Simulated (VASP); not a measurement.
# MoS4 in VASP: further runs

MoS4 is run at these levels: PBEsol; tasks: single point.

Everything below comes from runs of VASP 6.6.1. Logs are shortened: lines on timing, memory, paths and dates and some standing lists are left out, and cuts for length are marked.

### 1 The cell of the first run

The cell holds a slab with vacuum, 5 atoms: a = 3.143 Å, b = 3.143 Å, c = 24.452 Å, α = 90.00°, β = 90.00°, γ = 120.00°.

### 2 Single point, PBEsol

File INCAR:

```
ALGO = Normal
DIPOL = 0.5 0.5 0.500
EDIFF = 1E-6
ENCUT = 520
GGA = PS
IDIPOL = 3
ISIF = 2
ISMEAR = 0
LASPH = True
LCHARG = False
LDIPOL = True
LREAL = False
LWAVE = False
NBANDS = 27
NELM = 100
PREC = Accurate
SIGMA = 0.05
```

File KPOINTS:

```
k-points
0
Gamma
  9 9 1
```

File POSCAR:

```
MoS4
1.0
    3.1431288696      0.0000000000      0.0000000000
   -1.5715644348      2.7220294484      0.0000000000
    0.0000000000      0.0000000000     24.4517998387
S Mo
4 1
Direct
    0.6666666667      0.3333333333      0.3067258872
    0.3333333333      0.6666666667      0.4362772518
    0.3333333333      0.6666666667      0.5637227482
    0.0000000000      0.0000000000      0.6932741128
    0.6666666667      0.3333333333      0.5000111018
```

Potentials or basis: VASP PAW PBE potentials, release 64 (S, Mo_sv).

Started as:

```sh
$ cat potpaw_PBE.64/S/POTCAR potpaw_PBE.64/Mo_sv/POTCAR > POTCAR
$ mpirun -np 1 vasp_std > vasp.out
```

OUTCAR:

```text
EDIFF = 1E-6
   ENCUT = 520
   GGA = PS
   ISIF = 2
   ISMEAR = 0
   LASPH = True
   LREAL = False
   NELM = 100
   PREC = Accurate

 ion  position               nearest neighbor table
   1  0.667  0.333  0.307-
   2  0.333  0.667  0.436-   5 2.39   5 2.39   5 2.39
   3  0.333  0.667  0.564-   5 2.39   5 2.39   5 2.39
   4  0.000  0.000  0.693-
   5  0.667  0.333  0.500-   3 2.39   3 2.39   3 2.39   2 2.39   2 2.39   2 2.39

  LATTYP: Found a hexagonal cell.
 ALAT       =     3.1431288696
 C/A-ratio  =     7.7794455312

  Lattice vectors:

 A1 = (   3.1431288696,   0.0000000000,   0.0000000000)
 A2 = (  -1.5715644348,   2.7220294484,   0.0000000000)
 A3 = (   0.0000000000,   0.0000000000,  24.4517998387)

Analysis of symmetry for initial positions (statically):
=====================================================================
 Subroutine PRICEL returns:
 Original cell was already a primitive cell.

 Routine SETGRP: Setting up the symmetry group for a
 hexagonal supercell.

 Subroutine GETGRP returns: Found  6 space group operations
 (whereof  6 operations were pure point group operations)
 out of a pool of 24 trial point group operations.

The static configuration has the point symmetry C_3v.

Analysis of symmetry for dynamics (positions and initial velocities):
=====================================================================
 Subroutine PRICEL returns:
 Original cell was already a primitive cell.

 Routine SETGRP: Setting up the symmetry group for a
 hexagonal supercell.

 Subroutine GETGRP returns: Found  6 space group operations
 (whereof  6 operations were pure point group operations)
 out of a pool of 24 trial point group operations.

The dynamic configuration has the point symmetry C_3v.

 Subroutine INISYM returns: Found  6 space group operations
 (whereof  6 operations are pure point group operations),
 and found     1 'primitive' translations

----------------------------------------------------------------------------------------

                                     Primitive cell

  volume of cell :     209.2020

  direct lattice vectors                    reciprocal lattice vectors
     3.143128870  0.000000000  0.000000000     0.318154311  0.183686477  0.000000000
    -1.571564435  2.722029448  0.000000000     0.000000000  0.367372954  0.000000000
     0.000000000  0.000000000 24.451799839     0.000000000  0.000000000  0.040896785

  length of vectors
     3.143128870  3.143128870 24.451799839     0.367372954  0.367372954  0.040896785

  position of ions in fractional coordinates (direct lattice)
     0.666666667  0.333333333  0.306725887
     0.333333333  0.666666667  0.436277252
     0.333333333  0.666666667  0.563722748
     0.000000000  0.000000000  0.693274113
     0.666666667  0.333333333  0.500011102

  ion indices of the primitive-cell ions
   primitive index   ion index
                 1           1
                 2           2
                 3           3
                 4           4
                 5           5

----------------------------------------------------------------------------------------

 KPOINTS: k-points

Automatic generation of k-mesh.
 Grid dimensions read from file:
 generate k-points for:    9    9    1

 Generating k-lattice:

  Cartesian coordinates                     Fractional coordinates (reciprocal lattice)
     0.035350479  0.020409609  0.000000000     0.111111111 -0.000000000  0.000000000
     0.000000000  0.040819217  0.000000000     0.000000000  0.111111111  0.000000000
     0.000000000  0.000000000  0.040896785     0.000000000  0.000000000  1.000000000

  Length of vectors
     0.040819217  0.040819217  0.040896785

  Shift w.r.t. Gamma in fractional coordinates (k-lattice)
     0.000000000  0.000000000  0.000000000

 Subroutine IBZKPT returns following result:
 ===========================================

 Found     12 irreducible k-points:

 Following reciprocal coordinates:
            Coordinates               Weight
  0.000000  0.000000  0.000000      1.000000
  0.111111  0.000000  0.000000      6.000000
  0.222222  0.000000  0.000000      6.000000
  0.333333  0.000000  0.000000      6.000000
  0.444444  0.000000  0.000000      6.000000
  0.111111  0.111111  0.000000      6.000000
  0.222222  0.111111  0.000000     12.000000
  0.333333  0.111111  0.000000     12.000000
  0.444444  0.111111  0.000000      6.000000
  0.222222  0.222222  0.000000      6.000000
  0.333333  0.222222  0.000000     12.000000
  0.333333  0.333333  0.000000      2.000000
   k-points           NKPTS =     12   k-points in BZ     NKDIM =     12   number of bands    NBANDS=     27
   number of dos      NEDOS =    301   number of ions     NIONS =      5
   total plane-waves  NPLWV = 110592
   dimension x,y,z NGX =    24 NGY =   24 NGZ =  192
   dimension x,y,z NGXF=    48 NGYF=   48 NGZF=  384
   ions per type =               4   1
   NGX,Y,Z   is equivalent  to a cutoff of  12.69, 12.69, 13.05 a.u.
   NGXF,Y,Z  is equivalent  to a cutoff of  25.39, 25.39, 26.11 a.u.
 SYSTEM =  unknown system
   PREC   = accura    normal or accurate (medium, high low for compatibility)
   ISTART =      0    job   : 0-new  1-cont  2-samecut
   ICHARG =      2    charge: 1-file 2-atom 10-const
   ISPIN  =      1    spin polarized calculation?
   LNONCOLLINEAR =      F non collinear calculations
   LSORBIT =      F    spin-orbit coupling
   LASPH  =      T    aspherical Exc in radial PAW
   ENCUT  =  520.0 eV  38.22 Ry    6.18 a.u.   5.84  5.84 45.46*2*pi/ulx,y,z
   NELM   =    100;   NELMIN=  2; NELMDL= -5     # of ELM steps
   EDIFF  = 0.1E-05   stopping-criterion for ELM
   LREAL  =      F    real-space projection
   EDIFFG = 0.1E-04   stopping-criterion for IOM
   NSW    =      0    number of steps for IOM
   IBRION =     -1    ionic relax: 0-MD 1-quasi-New 2-CG
   NFREE  =      0    steps in history (QN), initial steepest desc. (CG)
   ISIF   =      2    stress and relaxation
   ISYM   =      2    0-nonsym 1-usesym 2-fastsym
   POTIM  = 0.5000    time-step for ionic-motion
   TEBEG  =    0.0;   TEEND  =   0.0 temperature during run
   PSTRESS=    0.0 pullay stress
   NELECT =      38.0000    total number of electrons
   NUPDOWN=      -1.0000    fix difference up-down
   EMIN   =  10.00;   EMAX   =-10.00  energy-range for DOS
   EFERMI =   0.00;   METHOD = LEGACY
   ISMEAR =     0;   SIGMA  =   0.05  broadening in eV -4-tet -1-fermi 0-gaus
   EFERMI_NEDOS =   21; number of points for ismear=-14 and -15
   IALGO  =     38    algorithm
   IMIX   =      4    mixing-type and parameters
     AMIX     =   0.40;   BMIX     =  1.00
     AMIX_MAG =   1.60;   BMIX_MAG =  1.00
  volume/ion in A,a.u.               =      41.84       282.35
  Fermi-wavevector in a.u.,A,eV,Ry     =   0.927144  1.752049 11.695526  0.859597
  Thomas-Fermi vector in A             =   2.053183
   LORBIT       =      0    0 simple, 1 ext, 2 COOP (PROOUT), +10 PAW based schemes
   GGA     = PS    functional components
   LHFCALC =     F    Hartree Fock is set to
   AEXX    =    0.0000 exact exchange contribution
   IVDW    =     0    specifies the selected vdW correction
   LEPSILON=     F    determine dielectric tensor
   LRPA    =     F    only Hartree local field effects (RPA)
 non-spin polarized calculation
 Gauss-broadening in eV      SIGMA  =   0.05
  energy-cutoff  :      520.00
  volume of cell :      209.20
 maximum number of plane-waves:      5664
 NGX is ok and might be reduce to    24

 dipolmoment           0.000000      0.000000      0.000063 electrons x Angstroem

 number of electron      37.9999999 magnetization

 dipolmoment           0.000000      0.000000     -0.001628 electrons x Angstroem

 Free energy of the ion-electron system (eV)
  ---------------------------------------------------
  ext. energy  EPLUGINS =         0.00000000
  ---------------------------------------------------
  free energy    TOTEN  =       -28.17363724 eV

  energy without entropy =      -28.15443566  energy(sigma->0) =      -28.16403645

 E-fermi :  -1.4307     XC(G=0):  -5.4508

 val. band max:       -1.4327361195   @ k =   0.3333   0.2222   0.0000
 cond. band min:      -1.4304103369   @ k =   0.3333   0.2222   0.0000
 fundamental gap:      0.0023257826
 Fermi energy:        -1.4307242308

 k-point     1 :       0.0000    0.0000    0.0000
  band No.  band energies     occupation
      1     -62.2958      2.00000
      2     -36.5215      2.00000
      3     -36.2357      2.00000
      4     -36.2357      2.00000
      5     -15.7695      2.00000
      6     -14.4417      2.00000
[... 19 lines left out ...]
     26       4.7357      0.00000
     27       5.1126      0.00000

 k-point     2 :       0.1111    0.0000    0.0000
  band No.  band energies     occupation
      1     -62.2906      2.00000
      2     -36.5114      2.00000
      3     -36.2873      2.00000
      4     -36.2474      2.00000
      5     -15.5766      2.00000
      6     -14.3555      2.00000
[... 19 lines left out ...]
     26       5.2725      0.00000
     27       5.4058      0.00000

 k-point     3 :       0.2222    0.0000    0.0000
  band No.  band energies     occupation
      1     -62.2773      2.00000
      2     -36.4856      2.00000
      3     -36.4161      2.00000
      4     -36.2768      2.00000
      5     -15.0511      2.00000
      6     -14.1274      2.00000
[... 234 lines left out ...]
      1     -62.2479      2.00000
      2     -36.6007      2.00000
      3     -36.4359      2.00000
      4     -36.4283      2.00000
      5     -13.5968      2.00000
      6     -13.5047      2.00000
[... 19 lines left out ...]
     26       5.5428      0.00000
     27       6.6885      0.00000

 k-point    12 :       0.3333    0.3333    0.0000
  band No.  band energies     occupation
      1     -62.2453      2.00000
      2     -36.5586      2.00000
      3     -36.5094      2.00000
      4     -36.4232      2.00000
      5     -13.4458      2.00000
      6     -13.4266      2.00000
[... 19 lines left out ...]
     26       5.7617      0.00000
     27       5.9722      0.00000

------------------------ aborting loop because EDIFF is reached ----------------------------------------

 vacuum level on the upper side and lower side of the slab       (xc-potential included)        -0.027         0.007

  FORCE on cell =-STRESS in cart. coord.  units (eV):
  Direction    XX          YY          ZZ          XY          YZ          ZX
  --------------------------------------------------------------------------------------
  -------------------------------------------------------------------------------------
  Total       -6.8469789     -6.8469789     -0.6007892      0.0000000      0.0000000      0.0000000
  in kB      -52.4377122    -52.4377122     -4.6011548      0.0000000      0.0000000      0.0000000
  external PRESSURE =     -36.4921930 kB  Pullay stress =       0.0000000 kB

 VOLUME and BASIS-vectors are now :
 -----------------------------------------------------------------------------
  energy-cutoff  :      520.00
  volume of cell :      209.20
      direct lattice vectors                 reciprocal lattice vectors
     3.143128870  0.000000000  0.000000000     0.318154311  0.183686477  0.000000000
    -1.571564435  2.722029448  0.000000000     0.000000000  0.367372954  0.000000000
     0.000000000  0.000000000 24.451799839     0.000000000  0.000000000  0.040896785

 POSITION                                       TOTAL-FORCE (eV/Angst)
 -----------------------------------------------------------------------------------
      1.57156      0.90734      7.50000        -0.000000      0.000000      0.046617
     -0.00000      1.81469     10.66776        -0.000000      0.000000      0.007744
     -0.00000      1.81469     13.78404         0.000000     -0.000000      0.015170
      0.00000      0.00000     16.95180        -0.000000      0.000000     -0.076733
      1.57156      0.90734     12.22617         0.000000     -0.000000      0.007202
 -----------------------------------------------------------------------------------
    total drift:                               -0.000000      0.000000     -0.001302

  FREE ENERGIE OF THE ION-ELECTRON SYSTEM (eV)
  ---------------------------------------------------
  free  energy   TOTEN  =       -28.1736372406 eV

  energy  without entropy=      -28.1544356611  energy(sigma->0) =      -28.16403645

 vacuum level on the upper side and lower side of the slab         5.610         5.643
```

It took 2.1 min on 1 thread of AMD EPYC 9R45 (Zen 5), shared host; peak memory 0.31 GiB.

Results:

```
Free energy            : -28.1736 eV
Largest force          : 0.077 eV/Å
Band gap on the k mesh : zero (bands 19 and 20 overlap by 2.27 eV)
```

Forces in eV/Å, atoms in the order of the input:
```
S    0.000  0.000  0.047
S    0.000  0.000  0.008
S    0.000  0.000  0.015
S    0.000  0.000 -0.077
Mo   0.000  0.000  0.007
```

Levels at points of the mesh, in eV from the Fermi level:
```
           k point  band 16  band 17  band 18  band 19  band 20  band 21  band 22  band 23
(0.00, 0.00, 0.00)    -0.75     0.19     1.88     1.88     1.88     1.88     2.77     2.77
```

Caveat: the PAW data sets were made with another functional, which shifts forces and pressure a little.

### 3 Single point, PBEsol

File INCAR:

```
PREC = Accurate
ENCUT = 520
EDIFF = 1E-7
ISMEAR = 0
SIGMA = 0.05
LREAL = False
LASPH = True
NELM = 60
ALGO = Normal
ISIF = 2
LWAVE = False
LCHARG = False
LDIPOL = True
IDIPOL = 3
DIPOL = 0.5 0.5 0.500
GGA = PS
NBANDS = 27
```

File KPOINTS:

```
regular mesh
0
Gamma
  9 9 1
```

File POSCAR:

```
MoS4
1.0
    3.1431288696      0.0000000000      0.0000000000
   -1.5715644348      2.7220294484      0.0000000000
    0.0000000000      0.0000000000     24.4517998387
S Mo
4 1
Direct
    0.6666666667      0.3333333333      0.3232663223
    0.3333333333      0.6666666667      0.4407057782
    0.3333333333      0.6666666667      0.5680830032
    0.0000000000      0.0000000000      0.6627494575
    0.6666666667      0.3333333333      0.5052065406
```

Potentials or basis: VASP PAW PBE potentials, release 64 (S, Mo_sv).

Started as:

```sh
$ cat potpaw_PBE.64/S/POTCAR potpaw_PBE.64/Mo_sv/POTCAR > POTCAR
$ mpirun -np 1 vasp_std > vasp.out
```

Run time: 2.2 min. Hardware: 1 thread of AMD EPYC 9R45 (Zen 5), shared host; peak memory 0.31 GiB.

The run converged. Its results:

```
Free energy            : -28.2501 eV
Largest force          : 0.020 eV/Å
Band gap on the k mesh : zero (bands 19 and 20 overlap by 1.85 eV)
```

Forces on the atoms (eV/Å):
```
S    0.000  0.000 -0.008
S    0.000  0.000  0.006
S    0.000  0.000 -0.002
S    0.000  0.000  0.020
Mo   0.000  0.000 -0.016
```

Levels at points of the mesh, in eV from the Fermi level:
```
           k point  band 15  band 16  band 17  band 18  band 19  band 20  band 21  band 22  band 23  band 24
(0.00, 0.00, 0.00)    -1.86    -0.20     0.71     1.44     1.44     1.86     1.86     2.53     2.53     2.76
```

Caveat: the PAW data sets were made with another functional, which shifts forces and pressure a little.

The gap in the log of VASP goes by the Fermi energy; the results here count the filled bands.